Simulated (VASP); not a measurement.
A run of VASP 6.6.1 is set up as follows.

The input POSCAR:

```
C
1.0
    1.2275050107      0.7087003484      6.9141690043
   -1.2275050107      0.7087003484      6.9141690043
    0.0000000000     -1.4174006968      6.9141690043
C
4
Direct
    0.9191129941      0.9191129941      0.9191129941
    0.2524458879      0.2524458879      0.2524458879
    0.7475541121      0.7475541121      0.7475541121
    0.0808870059      0.0808870059      0.0808870059
```

INCAR.step1

```
ALGO = Normal ; EDIFF = 1E-5
ENCUT = 880 ; GGA = PE
GGA_COMPAT = False ; ISMEAR = -1
KPAR = 8 ; LASPH = True
LCHARG = False ; LREAL = False
LWAVE = True ; NBANDS = 16
NELM = 120 ; PREC = Accurate
SIGMA = 0.02
```

Contents of INCAR.step2:

```
ALGO = Normal ; EDIFF = 1E-6
ENCUT = 880 ; GGA_COMPAT = False
ISIF = 2 ; ISMEAR = -1
ISTART = 1 ; KPAR = 8
LASPH = True ; LCHARG = False
LMIXTAU = True ; LREAL = False
LWAVE = False ; METAGGA = R2SCAN
NBANDS = 16 ; NELM = 120
PREC = Accurate ; SIGMA = 0.02
```

Contents of KPOINTS:

```
k-points
0
Gamma
  12 12 12
```

Potentials or basis: VASP PAW PBE potentials, release 64 (C).

Command:

```sh
$ cat potpaw_PBE.64/C/POTCAR > POTCAR
$ cp INCAR.step1 INCAR
$ mpirun -np 8 vasp_std > vasp.out
$ cp INCAR.step2 INCAR
$ mpirun -np 8 vasp_std > vasp.out
```

Predict the largest force.

0.014 eV/Å.

Predict the pressure.

1.0 GPa.

Forces on the atoms (eV/Å):
```
C    0.000  0.000 -0.005
C    0.000  0.000 -0.014
C    0.000  0.000  0.014
C    0.000  0.000  0.005
```

Caveat: the PAW data sets were made with another functional, which shifts forces and pressure a little.

Cost: the r2SCAN single point behind this (4 atoms in its input) took 48 min (wall time) on 8 MPI ranks of AMD EPYC 7R43 (Zen 3). The host was shared with other jobs.
